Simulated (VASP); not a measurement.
# Y4F3 (P6/mmm) in VASP: single point with PBE

Aim: the single point of Y4F3 with PBE.

All numbers are computed with VASP 6.6.1; they aren't measurements. Logs are shortened: lines on timing, memory, paths and dates and some standing lists are left out, and cuts for length are marked.

## Step 1: The cell of the first run

The structure is hexagonal, space group P6/mmm (No. 191). The conventional cell has a = 5.681 Å, b = 5.681 Å, c = 5.078 Å, α = 90.00°, β = 90.00°, γ = 120.00°. Y (site symmetry 6mm) has 2 Y at 2.50 to 2.57 Å and 6 F at 3.12 Å within 3.3 Å. Y (site symmetry -6m2) has 6 F at 3.02 Å and 9 Y at 3.28 to 3.51 Å within 4.0 Å. Within 3.7 Å of F (site symmetry mmm) lie 4 F at 2.84 Å and 8 Y at 3.02 to 3.12 Å.

The cell was generated, and may not be a known phase.

## Step 2: Single point, PBE

Input file INCAR:

```
PREC = Accurate
ENCUT = 600
EDIFF = 1E-6
ISMEAR = 0
SIGMA = 0.2
LREAL = False
LASPH = True
NELM = 120
ALGO = Normal
ISIF = 2
LWAVE = False
LCHARG = False
GGA = PE
NBANDS = 42
GGA_COMPAT = False
```

Input file KPOINTS:

```
regular mesh
0
Gamma
  3 3 3
```

Input file POSCAR:

```
Y4F3
1.0
    5.6806478186      0.0000000000      0.0000000000
   -2.8403239093      4.9195853209      0.0000000000
    0.0000000000      0.0000000000      5.0780600919
Y F
4 3
Direct
    0.0000000000      0.0000000000      0.2535137625
    0.0000000000      0.0000000000      0.7464862375
    0.3333333333      0.6666666667      0.5000000000
    0.6666666667      0.3333333333      0.5000000000
    0.0000000000      0.5000000000      0.0000000000
    0.5000000000      0.0000000000      0.0000000000
    0.5000000000      0.5000000000      0.0000000000
```

Potentials or basis: VASP PAW PBE potentials, release 64 (Y_sv, F).

On the command line:

```bash
> cat potpaw_PBE.64/Y_sv/POTCAR potpaw_PBE.64/F/POTCAR > POTCAR
> mpirun -np 1 vasp_std > vasp.out
```

OUTCAR:

```text
PREC = Accurate
   ENCUT = 600
   EDIFF = 1E-6
   ISMEAR = 0
   LREAL = False
   LASPH = True
   NELM = 120
   ISIF = 2
   GGA = PE

 ion  position               nearest neighbor table
   1  0.000  0.000  0.254-   2 2.50   2 2.57   6 3.12   6 3.12   5 3.12   5 3.12   7 3.12   7 3.12
                             4 3.51   3 3.51   4 3.51   3 3.51   3 3.51   4 3.51
   2  0.000  0.000  0.746-   1 2.50   1 2.57   6 3.12   6 3.12   7 3.12   5 3.12   5 3.12   7 3.12
                             3 3.51   4 3.51   4 3.51   3 3.51   3 3.51   4 3.51
   3  0.333  0.667  0.500-   5 3.02   5 3.02   6 3.02   6 3.02   7 3.02   7 3.02   4 3.28   4 3.28
                             4 3.28   1 3.51   2 3.51   2 3.51   1 3.51   2 3.51   1 3.51
   4  0.667  0.333  0.500-   5 3.02   5 3.02   6 3.02   6 3.02   7 3.02   7 3.02   3 3.28   3 3.28
                             3 3.28   1 3.51   2 3.51   1 3.51   2 3.51   1 3.51   2 3.51
   5  0.000  0.500  0.000-   3 3.02   4 3.02   3 3.02   4 3.02   1 3.12   2 3.12   1 3.12   2 3.12

   6  0.500  0.000  0.000-   3 3.02   4 3.02   3 3.02   4 3.02   1 3.12   2 3.12   1 3.12   2 3.12

   7  0.500  0.500  0.000-   3 3.02   4 3.02   3 3.02   4 3.02   1 3.12   2 3.12   1 3.12   2 3.12

  LATTYP: Found a hexagonal cell.
 ALAT       =     5.6806478186
 C/A-ratio  =     0.8939227099

  Lattice vectors:

 A1 = (   5.6806478186,   0.0000000000,   0.0000000000)
 A2 = (  -2.8403239093,   4.9195853209,   0.0000000000)
 A3 = (   0.0000000000,   0.0000000000,   5.0780600919)

Analysis of symmetry for initial positions (statically):
=====================================================================
 Subroutine PRICEL returns:
 Original cell was already a primitive cell.

 Routine SETGRP: Setting up the symmetry group for a
 hexagonal supercell.

 Subroutine GETGRP returns: Found 24 space group operations
 (whereof 24 operations were pure point group operations)
 out of a pool of 24 trial point group operations.

The static configuration has the point symmetry D_6h.

Analysis of symmetry for dynamics (positions and initial velocities):
=====================================================================
 Subroutine PRICEL returns:
 Original cell was already a primitive cell.

 Routine SETGRP: Setting up the symmetry group for a
 hexagonal supercell.

 Subroutine GETGRP returns: Found 24 space group operations
 (whereof 24 operations were pure point group operations)
 out of a pool of 24 trial point group operations.

The dynamic configuration has the point symmetry D_6h.

 Subroutine INISYM returns: Found 24 space group operations
 (whereof 24 operations are pure point group operations),
 and found     1 'primitive' translations

----------------------------------------------------------------------------------------

                                     Primitive cell

  volume of cell :     141.9137

  direct lattice vectors                    reciprocal lattice vectors
     5.680647819  0.000000000  0.000000000     0.176036261  0.101634582  0.000000000
    -2.840323909  4.919585321  0.000000000     0.000000000  0.203269165  0.000000000
     0.000000000  0.000000000  5.078060092     0.000000000  0.000000000  0.196925594

  length of vectors
     5.680647819  5.680647819  5.078060092     0.203269165  0.203269165  0.196925594

  position of ions in fractional coordinates (direct lattice)
     0.000000000  0.000000000  0.253513762
     0.000000000  0.000000000  0.746486238
     0.333333333  0.666666667  0.500000000
     0.666666667  0.333333333  0.500000000
     1.000000000  0.500000000  0.000000000
     0.500000000  0.000000000  0.000000000
     0.500000000  0.500000000  0.000000000

  ion indices of the primitive-cell ions
   primitive index   ion index
                 1           1
                 2           2
                 3           3
                 4           4
                 5           5
                 6           6
                 7           7

----------------------------------------------------------------------------------------

 KPOINTS: regular mesh

Automatic generation of k-mesh.
 Grid dimensions read from file:
 generate k-points for:    3    3    3

 Generating k-lattice:

  Cartesian coordinates                     Fractional coordinates (reciprocal lattice)
     0.058678754  0.033878194  0.000000000     0.333333333 -0.000000000  0.000000000
     0.000000000  0.067756388  0.000000000     0.000000000  0.333333333  0.000000000
     0.000000000  0.000000000  0.065641865     0.000000000  0.000000000  0.333333333

  Length of vectors
     0.067756388  0.067756388  0.065641865

  Shift w.r.t. Gamma in fractional coordinates (k-lattice)
     0.000000000  0.000000000  0.000000000

 Subroutine IBZKPT returns following result:
 ===========================================

 Found      6 irreducible k-points:

 Following reciprocal coordinates:
            Coordinates               Weight
  0.000000  0.000000  0.000000      1.000000
  0.333333 -0.000000  0.000000      6.000000
  0.333333  0.333333  0.000000      2.000000
  0.000000  0.000000  0.333333      2.000000
  0.333333 -0.000000  0.333333     12.000000
  0.333333  0.333333  0.333333      4.000000
   k-points           NKPTS =      6   k-points in BZ     NKDIM =      6   number of bands    NBANDS=     42
   number of dos      NEDOS =    301   number of ions     NIONS =      7
   total plane-waves  NPLWV =  96768
   dimension x,y,z NGX =    48 NGY =   48 NGZ =   42
   dimension x,y,z NGXF=    96 NGYF=   96 NGZF=   84
   ions per type =               4   3
   NGX,Y,Z   is equivalent  to a cutoff of  14.05, 14.05, 13.75 a.u.
   NGXF,Y,Z  is equivalent  to a cutoff of  28.09, 28.09, 27.50 a.u.
 SYSTEM =  unknown system
   PREC   = accura    normal or accurate (medium, high low for compatibility)
   ISTART =      0    job   : 0-new  1-cont  2-samecut
   ICHARG =      2    charge: 1-file 2-atom 10-const
   ISPIN  =      1    spin polarized calculation?
   LNONCOLLINEAR =      F non collinear calculations
   LSORBIT =      F    spin-orbit coupling
   LASPH  =      T    aspherical Exc in radial PAW
   ENCUT  =  600.0 eV  44.10 Ry    6.64 a.u.  11.35 11.35 10.14*2*pi/ulx,y,z
   NELM   =    120;   NELMIN=  2; NELMDL= -5     # of ELM steps
   EDIFF  = 0.1E-05   stopping-criterion for ELM
   LREAL  =      F    real-space projection
   EDIFFG = 0.1E-04   stopping-criterion for IOM
   NSW    =      0    number of steps for IOM
   IBRION =     -1    ionic relax: 0-MD 1-quasi-New 2-CG
   NFREE  =      0    steps in history (QN), initial steepest desc. (CG)
   ISIF   =      2    stress and relaxation
   ISYM   =      2    0-nonsym 1-usesym 2-fastsym
   POTIM  = 0.5000    time-step for ionic-motion
   TEBEG  =    0.0;   TEEND  =   0.0 temperature during run
   PSTRESS=    0.0 pullay stress
   NELECT =      65.0000    total number of electrons
   NUPDOWN=      -1.0000    fix difference up-down
   EMIN   =  10.00;   EMAX   =-10.00  energy-range for DOS
   EFERMI =   0.00;   METHOD = LEGACY
   ISMEAR =     0;   SIGMA  =   0.20  broadening in eV -4-tet -1-fermi 0-gaus
   EFERMI_NEDOS =   21; number of points for ismear=-14 and -15
   IALGO  =     38    algorithm
   IMIX   =      4    mixing-type and parameters
     AMIX     =   0.40;   BMIX     =  1.00
     AMIX_MAG =   1.60;   BMIX_MAG =  1.00
  volume/ion in A,a.u.               =      20.27       136.81
  Fermi-wavevector in a.u.,A,eV,Ry     =   1.261938  2.384716 21.667095  1.592487
  Thomas-Fermi vector in A             =   2.395371
   LORBIT       =      0    0 simple, 1 ext, 2 COOP (PROOUT), +10 PAW based schemes
   GGA     = PE    functional components
   LHFCALC =     F    Hartree Fock is set to
   AEXX    =    0.0000 exact exchange contribution
   IVDW    =     0    specifies the selected vdW correction
   LEPSILON=     F    determine dielectric tensor
   LRPA    =     F    only Hartree local field effects (RPA)
 non-spin polarized calculation
 Gauss-broadening in eV      SIGMA  =   0.20
  energy-cutoff  :      600.00
  volume of cell :      141.91
 maximum number of plane-waves:      4752
 NGX is ok and might be reduce to    48

 number of electron      64.9999996 magnetization

 Free energy of the ion-electron system (eV)
  ---------------------------------------------------
  ext. energy  EPLUGINS =         0.00000000
  ---------------------------------------------------
  free energy    TOTEN  =       -39.93694482 eV

  energy without entropy =      -39.90494077  energy(sigma->0) =      -39.92094279

 E-fermi :   3.8101     XC(G=0):  -9.8179

 val. band max:        3.5433808787   @ k =   0.3333   0.3333   0.3333
 cond. band min:       3.9174577012   @ k =   0.3333   0.3333   0.3333
 fundamental gap:      0.3740768225
 Fermi energy:         3.8100808369

 k-point     1 :       0.0000    0.0000    0.0000
  band No.  band energies     occupation
      1     -39.6461      2.00000
      2     -39.5511      2.00000
      3     -39.1973      2.00000
      4     -38.3853      2.00000
      5     -21.1510      2.00000
      6     -20.0174      2.00000
[... 34 lines left out ...]
     41       5.9659      0.00000
     42       6.2673      0.00000

 k-point     2 :       0.3333   -0.0000    0.0000
  band No.  band energies     occupation
      1     -39.6244      2.00000
      2     -39.5706      2.00000
      3     -39.1999      2.00000
      4     -38.3852      2.00000
      5     -21.1476      2.00000
      6     -20.0292      2.00000
[... 34 lines left out ...]
     41       5.9822      0.00000
     42       6.1883      0.00000

 k-point     3 :       0.3333    0.3333    0.0000
  band No.  band energies     occupation
      1     -39.5969      2.00000
      2     -39.5969      2.00000
      3     -39.2013      2.00000
      4     -38.3852      2.00000
      5     -21.1469      2.00000
      6     -20.0056      2.00000
[... 34 lines left out ...]
     41       6.4230      0.00000
     42       6.4230      0.00000

 k-point     4 :       0.0000    0.0000    0.3333
  band No.  band energies     occupation
      1     -39.6446      2.00000
      2     -39.5510      2.00000
      3     -39.0111      2.00000
      4     -38.6031      2.00000
      5     -20.3492      2.00000
      6     -20.1558      2.00000
[... 34 lines left out ...]
     41       6.0439      0.00000
     42       6.5661      0.00000

 k-point     5 :       0.3333   -0.0000    0.3333
  band No.  band energies     occupation
      1     -39.6238      2.00000
      2     -39.5704      2.00000
      3     -39.0127      2.00000
      4     -38.6033      2.00000
      5     -20.2851      2.00000
      6     -20.1784      2.00000
[... 34 lines left out ...]
     41       6.3185      0.00000
     42       6.4475      0.00000

 k-point     6 :       0.3333    0.3333    0.3333
  band No.  band energies     occupation
      1     -39.5968      2.00000
      2     -39.5968      2.00000
      3     -39.0135      2.00000
      4     -38.6034      2.00000
      5     -20.2399      2.00000
      6     -20.1218      2.00000
[... 34 lines left out ...]
     41       6.4141      0.00000
     42       6.4141      0.00000

------------------------ aborting loop because EDIFF is reached ----------------------------------------

  FORCE on cell =-STRESS in cart. coord.  units (eV):
  Direction    XX          YY          ZZ          XY          YZ          ZX
  --------------------------------------------------------------------------------------
  -------------------------------------------------------------------------------------
  Total        0.3150862      0.3150862     -0.6264518      0.0000000      0.0000000      0.0000000
  in kB        3.5572612      3.5572612     -7.0725181      0.0000000      0.0000000      0.0000000
  external PRESSURE =       0.0140014 kB  Pullay stress =       0.0000000 kB

 VOLUME and BASIS-vectors are now :
 -----------------------------------------------------------------------------
  energy-cutoff  :      600.00
  volume of cell :      141.91
      direct lattice vectors                 reciprocal lattice vectors
     5.680647819  0.000000000  0.000000000     0.176036261  0.101634582  0.000000000
    -2.840323909  4.919585321  0.000000000     0.000000000  0.203269165  0.000000000
     0.000000000  0.000000000  5.078060092     0.000000000  0.000000000  0.196925594

 POSITION                                       TOTAL-FORCE (eV/Angst)
 -----------------------------------------------------------------------------------
      0.00000      0.00000      1.28736         0.000000     -0.000000     -0.056185
      0.00000      0.00000      3.79070         0.000000      0.000000      0.056185
     -0.00000      3.27972      2.53903        -0.000000      0.000000      0.000000
      2.84032      1.63986      2.53903         0.000000     -0.000000      0.000000
     -1.42016      2.45979      0.00000         0.000000     -0.000000      0.000000
      2.84032      0.00000      0.00000         0.000000     -0.000000      0.000000
      1.42016      2.45979      0.00000         0.000000     -0.000000      0.000000
 -----------------------------------------------------------------------------------
    total drift:                               -0.000000      0.000000      0.000000

  FREE ENERGIE OF THE ION-ELECTRON SYSTEM (eV)
  ---------------------------------------------------
  free  energy   TOTEN  =       -39.9369448164 eV

  energy  without entropy=      -39.9049407720  energy(sigma->0) =      -39.92094279
```

Wall time 53 s (1 thread of Intel Xeon (Emerald Rapids), shared host); peak memory 0.31 GiB.

What came out:

* Free energy: -39.9369 eV
* Pressure: 0.0 GPa
* Largest force: 0.056 eV/Å
* Band gap on the k mesh: zero (an odd number of electrons rules out a gap without spin polarisation)

Forces in eV/Å, atoms in the order of the input:
```
Y    0.000  0.000 -0.056
Y    0.000  0.000  0.056
Y    0.000  0.000  0.000
Y    0.000  0.000  0.000
F    0.000  0.000  0.000
F    0.000  0.000  0.000
F    0.000  0.000  0.000
```

Levels at points of the mesh, in eV from the Fermi level:
```tsv
k point	band 29	band 30	band 31	band 32	band 33	band 34	band 35	band 36
(0.00, 0.00, 0.00)	-3.52	-1.55	-1.55	-0.97	0.33	0.33	1.23	1.24
```

Caveat: the k points lie up to 0.43 Å⁻¹ apart, too coarse for converged energies and pressures of a metal; an odd number of electrons without spin polarisation forces a metal; a magnetic or distorted state may lie lower.

The gap in the log of VASP goes by the Fermi energy; the results here count the filled bands.